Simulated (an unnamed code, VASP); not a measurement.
## CdF2: VASP beside the unnamed code

INCAR

```
PREC     = Accurate       # precision mode
ENCUT    = 520            # plane-wave cutoff, eV
EDIFF    = 1E-6           # SCF threshold, eV
ISMEAR   = 0              # smearing method
SIGMA    = 0.05           # smearing width, eV
LREAL    = F              # projectors in reciprocal space
LASPH    = T              # aspherical terms in the spheres
NELM     = 80             # most SCF steps
ALGO     = Normal         # electronic algorithm
ISIF     = 2              # what is computed and relaxed
LWAVE    = F              # write WAVECAR
LCHARG   = F              # write CHGCAR
GGA      = PS             # functional
NBANDS   = 20             # bands
```

Contents of KPOINTS:

```
Automatic mesh
0
Gamma
  8 8 8
```

POSCAR

```
CdF2
1.0
    0.0000000000      2.5915643781      2.4402170184
    2.5915643781      0.0000000000      2.4402170184
    2.5915643781      2.5915643781      0.0000000000
Cd F
1 2
Direct
    0.0000000000      0.0000000000      0.0000000000
    0.2500000000      0.2500000000      0.2500000000
    0.7500000000      0.7500000000      0.7500000000
```

Input for the unnamed code:

```yaml
crystal:
  lattice:
    - [0.0, 2.5915643781, 2.4402170184]
    - [2.5915643781, 0.0, 2.4402170184]
    - [2.5915643781, 2.5915643781, 0.0]
  atoms:
    - { symbol: Cd, position: [0.0, 0.0, 0.0] }
    - { symbol: F, position: [0.25, 0.25, 0.25] }
    - { symbol: F, position: [0.75, 0.75, 0.75] }
basis:
  ecutwfc: 520.0
kpoints:
  mp_grid: { grid: [8, 8, 8] }
hamiltonian:
  xc: pbesol
scf:
  occupations: { method: gaussian, width: 0.05 }
output:
  forces: true
  stress: true
  eigenvalues: true
```

Alike in both runs: task single point; functional PBEsol; k mesh 8 × 8 × 8; occupations gaussian, width 0.05 eV; no spin polarisation.

```csv
,VASP,unnamed code
version,VASP 6.6.1,unnamed code
potentials or method,"VASP PAW PBE potentials, release 64 (Cd, F)","scalar-relativistic, plane waves, PAW"
plane-wave cutoff (eV),520,520
valence electrons in the cell,26,34
```

The unnamed code gave:

- gap on the k mesh at the Fermi level (eV): 3.47
- least direct gap on the mesh (eV): 3.67

Estimate VASP's values.

gap on the k mesh at the Fermi level (eV): 3.42; least direct gap on the mesh (eV): 3.62.

VASP's potentials were made for PBE, not for PBEsol. The functional is the same, so the differences come from potentials, cutoffs and numerics. VASP's potentials hold 26 valence electrons a cell and the unnamed code's 34, so a difference there can come from the potentials and not from the codes.

Time and hardware:

|  | VASP | unnamed code |
| --- | --- | --- |
| wall time | not given | 2.7 s |
| run on | 1 core | 1 thread |
| processor | Intel Xeon Platinum 8259CL (Skylake/Cascade Lake) | Arm Neoverse V1 |
| launch command | `mpirun -np 1 vasp_std > vasp.out` | `dft run input.yaml --threads 1 --pin off --max-ram 2048MiB --backend cpu --events-out ev --progress --plain --runs-dir out` |

Each run was timed once on a shared host, so it is rough. A time includes anything else that the run computed. The unnamed code was a development build. These times show the scale of the cost.
